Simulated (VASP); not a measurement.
# HfOs3 (Pm-3m) in VASP: relaxation of cell and atoms with LDA

Aim: the relaxation of cell and atoms of HfOs3 with LDA.

Program: VASP 6.6.1. These are calculated values, not measurements. Logs are shortened: lines on timing, memory, paths and dates and some standing lists are left out, and cuts for length are marked.

## 1. The cell of the first run

Symmetry: Pm-3m, No. 221, cubic system. The conventional cell has a = 3.911 Å, b = 3.911 Å, c = 3.911 Å, α = 90.00°, β = 90.00°, γ = 90.00°. Within 3.6 Å of Hf (site symmetry m-3m) lie 12 Os at 2.77 Å. Os (site symmetry 4/mmm) has 4 Hf at 2.77 Å and 8 Os at 2.77 Å within 3.6 Å.

## 2. Relaxation of cell and atoms, LDA

INCAR reads:

```
ALGO = Normal
EDIFF = 1E-7
EDIFFG = -0.02
ENCUT = 600
GGA_COMPAT = F
IBRION = 2
ISIF = 3
ISMEAR = 1
LASPH = T
LCHARG = F
LREAL = F
LWAVE = F
NELM = 120
NELMIN = 4
NSW = 80
PREC = Accurate
SIGMA = 0.05
```

KPOINTS reads:

```
k-points
0
Gamma
  5 5 5
```

POSCAR reads:

```
HfOs3
1.0
    3.9108415729      0.0000000000      0.0000000000
    0.0000000000      3.9108415729      0.0000000000
    0.0000000000      0.0000000000      3.9108415729
Hf Os
1 3
Direct
    0.0000000000      0.0000000000      0.0000000000
    0.0000000000      0.5000000000      0.5000000000
    0.5000000000      0.0000000000      0.5000000000
    0.5000000000      0.5000000000      0.0000000000
```

Potentials or basis: VASP PAW LDA potentials, release 64 (Hf_pv, Os).

Command:

```bash
cat potpaw_LDA.64/Hf_pv/POTCAR potpaw_LDA.64/Os/POTCAR > POTCAR
mpirun -np 1 vasp_std > vasp.out
```

OUTCAR:

```text
EDIFF = 1E-7
   EDIFFG = -0.02
   ENCUT = 600
   IBRION = 2
   ISIF = 3
   ISMEAR = 1
   LASPH = T
   LREAL = F
   NELM = 120
   NELMIN = 4
   NSW = 80
   PREC = Accurate

 ion  position               nearest neighbor table
   1  0.000  0.000  0.000-   2 2.77   3 2.77   4 2.77   2 2.77   3 2.77   2 2.77   4 2.77   2 2.77
                             3 2.77   4 2.77   3 2.77   4 2.77
   2  0.000  0.500  0.500-   1 2.77   3 2.77   4 2.77   1 2.77   4 2.77   1 2.77   3 2.77   1 2.77
                             3 2.77   4 2.77   4 2.77   3 2.77
   3  0.500  0.000  0.500-   1 2.77   2 2.77   4 2.77   1 2.77   4 2.77   2 2.77   4 2.77   4 2.77
                             1 2.77   2 2.77   1 2.77   2 2.77
   4  0.500  0.500  0.000-   1 2.77   2 2.77   3 2.77   2 2.77   3 2.77   1 2.77   3 2.77   3 2.77
                             1 2.77   2 2.77   2 2.77   1 2.77

  LATTYP: Found a simple cubic cell.
 ALAT       =     3.9108415729

  Lattice vectors:

 A1 = (   3.9108415729,   0.0000000000,   0.0000000000)
 A2 = (   0.0000000000,   3.9108415729,   0.0000000000)
 A3 = (   0.0000000000,   0.0000000000,   3.9108415729)

Analysis of symmetry for initial positions (statically):
=====================================================================
 Subroutine PRICEL returns:
 Original cell was already a primitive cell.

 Routine SETGRP: Setting up the symmetry group for a
 simple cubic supercell.

 Subroutine GETGRP returns: Found 48 space group operations
 (whereof 48 operations were pure point group operations)
 out of a pool of 48 trial point group operations.

The static configuration has the point symmetry O_h .

Analysis of symmetry for dynamics (positions and initial velocities):
=====================================================================
 Subroutine PRICEL returns:
 Original cell was already a primitive cell.

 Routine SETGRP: Setting up the symmetry group for a
 simple cubic supercell.

 Subroutine GETGRP returns: Found 48 space group operations
 (whereof 48 operations were pure point group operations)
 out of a pool of 48 trial point group operations.

The dynamic configuration has the point symmetry O_h .

 Subroutine INISYM returns: Found 48 space group operations
 (whereof 48 operations are pure point group operations),
 and found     1 'primitive' translations

----------------------------------------------------------------------------------------

                                     Primitive cell

  volume of cell :      59.8151

  direct lattice vectors                    reciprocal lattice vectors
     3.910841573  0.000000000  0.000000000     0.255699440  0.000000000  0.000000000
     0.000000000  3.910841573  0.000000000     0.000000000  0.255699440  0.000000000
     0.000000000  0.000000000  3.910841573     0.000000000  0.000000000  0.255699440

  length of vectors
     3.910841573  3.910841573  3.910841573     0.255699440  0.255699440  0.255699440

  position of ions in fractional coordinates (direct lattice)
     0.000000000  0.000000000  0.000000000
     0.000000000  0.500000000  0.500000000
     0.500000000  0.000000000  0.500000000
     0.500000000  0.500000000  0.000000000

  ion indices of the primitive-cell ions
   primitive index   ion index
                 1           1
                 2           2
                 3           3
                 4           4

----------------------------------------------------------------------------------------

 KPOINTS: k-points

Automatic generation of k-mesh.
 Grid dimensions read from file:
 generate k-points for:    5    5    5

 Generating k-lattice:

  Cartesian coordinates                     Fractional coordinates (reciprocal lattice)
     0.051139888  0.000000000  0.000000000     0.200000000  0.000000000  0.000000000
     0.000000000  0.051139888  0.000000000     0.000000000  0.200000000  0.000000000
     0.000000000  0.000000000  0.051139888     0.000000000  0.000000000  0.200000000

  Length of vectors
     0.051139888  0.051139888  0.051139888

  Shift w.r.t. Gamma in fractional coordinates (k-lattice)
     0.000000000  0.000000000  0.000000000

 Subroutine IBZKPT returns following result:
 ===========================================

 Found     10 irreducible k-points:

 Following reciprocal coordinates:
            Coordinates               Weight
  0.000000  0.000000  0.000000      1.000000
  0.200000  0.000000  0.000000      6.000000
  0.400000  0.000000  0.000000      6.000000
  0.200000  0.200000  0.000000     12.000000
  0.400000  0.200000  0.000000     24.000000
  0.400000  0.400000  0.000000     12.000000
  0.200000  0.200000  0.200000      8.000000
  0.400000  0.200000  0.200000     24.000000
  0.400000  0.400000  0.200000     24.000000
  0.400000  0.400000  0.400000      8.000000
   k-points           NKPTS =     10   k-points in BZ     NKDIM =     10   number of bands    NBANDS=     21
   number of dos      NEDOS =    301   number of ions     NIONS =      4
   total plane-waves  NPLWV =  32768
   dimension x,y,z NGX =    32 NGY =   32 NGZ =   32
   dimension x,y,z NGXF=    64 NGYF=   64 NGZF=   64
   ions per type =               1   3
   NGX,Y,Z   is equivalent  to a cutoff of  13.60, 13.60, 13.60 a.u.
   NGXF,Y,Z  is equivalent  to a cutoff of  27.21, 27.21, 27.21 a.u.
 SYSTEM =  unknown system
   PREC   = accura    normal or accurate (medium, high low for compatibility)
   ISTART =      0    job   : 0-new  1-cont  2-samecut
   ICHARG =      2    charge: 1-file 2-atom 10-const
   ISPIN  =      1    spin polarized calculation?
   LNONCOLLINEAR =      F non collinear calculations
   LSORBIT =      F    spin-orbit coupling
   LASPH  =      T    aspherical Exc in radial PAW
   ENCUT  =  600.0 eV  44.10 Ry    6.64 a.u.   7.81  7.81  7.81*2*pi/ulx,y,z
   NELM   =    120;   NELMIN=  4; NELMDL= -5     # of ELM steps
   EDIFF  = 0.1E-06   stopping-criterion for ELM
   LREAL  =      F    real-space projection
   EDIFFG = -.2E-01   stopping-criterion for IOM
   NSW    =     80    number of steps for IOM
   IBRION =      2    ionic relax: 0-MD 1-quasi-New 2-CG
   NFREE  =      1    steps in history (QN), initial steepest desc. (CG)
   ISIF   =      3    stress and relaxation
   ISYM   =      2    0-nonsym 1-usesym 2-fastsym
   POTIM  = 0.5000    time-step for ionic-motion
   TEBEG  =    0.0;   TEEND  =   0.0 temperature during run
   PSTRESS=    0.0 pullay stress
   NELECT =      34.0000    total number of electrons
   NUPDOWN=      -1.0000    fix difference up-down
   EMIN   =  10.00;   EMAX   =-10.00  energy-range for DOS
   EFERMI =   0.00;   METHOD = LEGACY
   ISMEAR =     1;   SIGMA  =   0.05  broadening in eV -4-tet -1-fermi 0-gaus
   EFERMI_NEDOS =   21; number of points for ismear=-14 and -15
   IALGO  =     38    algorithm
   IMIX   =      4    mixing-type and parameters
     AMIX     =   0.40;   BMIX     =  1.00
     AMIX_MAG =   1.60;   BMIX_MAG =  1.00
  volume/ion in A,a.u.               =      14.95       100.91
  Fermi-wavevector in a.u.,A,eV,Ry     =   1.356118  2.562692 25.021888  1.839057
  Thomas-Fermi vector in A             =   2.483148
   LORBIT       =      0    0 simple, 1 ext, 2 COOP (PROOUT), +10 PAW based schemes
   GGA     = CA    functional components
   LHFCALC =     F    Hartree Fock is set to
   AEXX    =    0.0000 exact exchange contribution
   IVDW    =     0    specifies the selected vdW correction
   LEPSILON=     F    determine dielectric tensor
   LRPA    =     F    only Hartree local field effects (RPA)
 conjugate gradient relaxation of ions
 non-spin polarized calculation
 Methfessel and Paxton  Order N= 1 SIGMA  =   0.05
  energy-cutoff  :      600.00
  volume of cell :       59.82
 maximum number of plane-waves:      2007
 NGX is ok and might be reduce to    32

 number of electron      34.0000000 magnetization

 Free energy of the ion-electron system (eV)
  ---------------------------------------------------
  ext. energy  EPLUGINS =         0.00000000
  ---------------------------------------------------
  free energy    TOTEN  =       -49.01675854 eV

  energy without entropy =      -49.01071566  energy(sigma->0) =      -49.01474425

 E-fermi :   7.8004     XC(G=0): -13.6958

 val. band max:        7.7978727710   @ k =   0.2000   0.2000   0.0000
 cond. band min:       7.8076793941   @ k =   0.4000   0.4000   0.0000
 fundamental gap:      0.0098066231
 Fermi energy:         7.8004490645

 k-point     1 :       0.0000    0.0000    0.0000
  band No.  band energies     occupation
      1     -21.5204      2.00000
      2     -21.5204      2.00000
      3     -21.5204      2.00000
      4      -1.6116      2.00000
      5       1.4748      2.00000
      6       1.6246      2.00000
[... 13 lines left out ...]
     20      11.2407      0.00000
     21      11.2407      0.00000

 k-point     2 :       0.2000    0.0000    0.0000
  band No.  band energies     occupation
      1     -21.5579      2.00000
      2     -21.5274      2.00000
      3     -21.5274      2.00000
      4      -0.9975      2.00000
      5       1.8021      2.00000
      6       2.0179      2.00000
[... 13 lines left out ...]
     20      11.1232      0.00000
     21      12.0597      0.00000

 k-point     3 :       0.4000    0.0000    0.0000
  band No.  band energies     occupation
      1     -21.6179      2.00000
      2     -21.5387      2.00000
      3     -21.5387      2.00000
      4       0.5689      2.00000
      5       2.0169      2.00000
      6       2.9318      2.00000
[... 13 lines left out ...]
     20      10.6213      0.00000
     21      10.6213      0.00000
[... 121 lines left out ...]
 k-point     9 :       0.4000    0.4000    0.2000
  band No.  band energies     occupation
      1     -21.5900      2.00000
      2     -21.5779      2.00000
      3     -21.5562      2.00000
      4       1.7045      2.00000
      5       2.4768      2.00000
      6       2.6354      2.00000
[... 13 lines left out ...]
     20       9.6034      0.00000
     21      11.3867      0.00000

 k-point    10 :       0.4000    0.4000    0.4000
  band No.  band energies     occupation
      1     -21.5748      2.00000
      2     -21.5617      2.00000
      3     -21.5617      2.00000
      4       1.4046      2.00000
      5       1.7565      2.00000
      6       1.7565      2.00000
[... 13 lines left out ...]
     20      10.5324      0.00000
     21      11.1590      0.00000

------------------------ aborting loop because EDIFF is reached ----------------------------------------

  FORCE on cell =-STRESS in cart. coord.  units (eV):
  Direction    XX          YY          ZZ          XY          YZ          ZX
  --------------------------------------------------------------------------------------
  -------------------------------------------------------------------------------------
  Total        0.0620173      0.0620173      0.0620173      0.0000000      0.0000000      0.0000000
  in kB        1.6611657      1.6611657      1.6611657      0.0000000      0.0000000      0.0000000
  external PRESSURE =       1.6611657 kB  Pullay stress =       0.0000000 kB

 VOLUME and BASIS-vectors are now :
 -----------------------------------------------------------------------------
  energy-cutoff  :      600.00
  volume of cell :       59.82
      direct lattice vectors                 reciprocal lattice vectors
     3.910841573  0.000000000  0.000000000     0.255699440  0.000000000  0.000000000
     0.000000000  3.910841573  0.000000000     0.000000000  0.255699440  0.000000000
     0.000000000  0.000000000  3.910841573     0.000000000  0.000000000  0.255699440

 POSITION                                       TOTAL-FORCE (eV/Angst)
 -----------------------------------------------------------------------------------
      0.00000      0.00000      0.00000         0.000000      0.000000      0.000000
      0.00000      1.95542      1.95542         0.000000      0.000000      0.000000
      1.95542      0.00000      1.95542         0.000000      0.000000      0.000000
      1.95542      1.95542      0.00000         0.000000      0.000000      0.000000
 -----------------------------------------------------------------------------------
    total drift:                                0.000000     -0.000000     -0.000000

  FREE ENERGIE OF THE ION-ELECTRON SYSTEM (eV)
  ---------------------------------------------------
  free  energy   TOTEN  =       -49.0167585447 eV

  energy  without entropy=      -49.0107156649  energy(sigma->0) =      -49.01474425

 reached required accuracy - stopping structural energy minimisation
```

Run time: 12 s. Hardware: 1 thread of Intel Xeon 8481C, shared host; peak memory 0.16 GiB.

Results:

```
Free energy             : -49.0168 eV
Pressure after relaxing : 0.2 GPa
Band gap on the k mesh  : zero (bands 17 and 18 overlap by 3.48 eV)
```

Final structure:
```
CELL_PARAMETERS angstrom
3.91084 0.00000 0.00000
0.00000 3.91084 0.00000
0.00000 0.00000 3.91084
ATOMIC_POSITIONS crystal
Hf 0.00000 0.00000 0.00000
Os 0.00000 0.50000 0.50000
Os 0.50000 0.00000 0.50000
Os 0.50000 0.50000 0.00000
```

Caveat: the relaxation stopped at its first step, so nothing moved; spin-orbit coupling is left out, which moves the levels of the heavy elements.
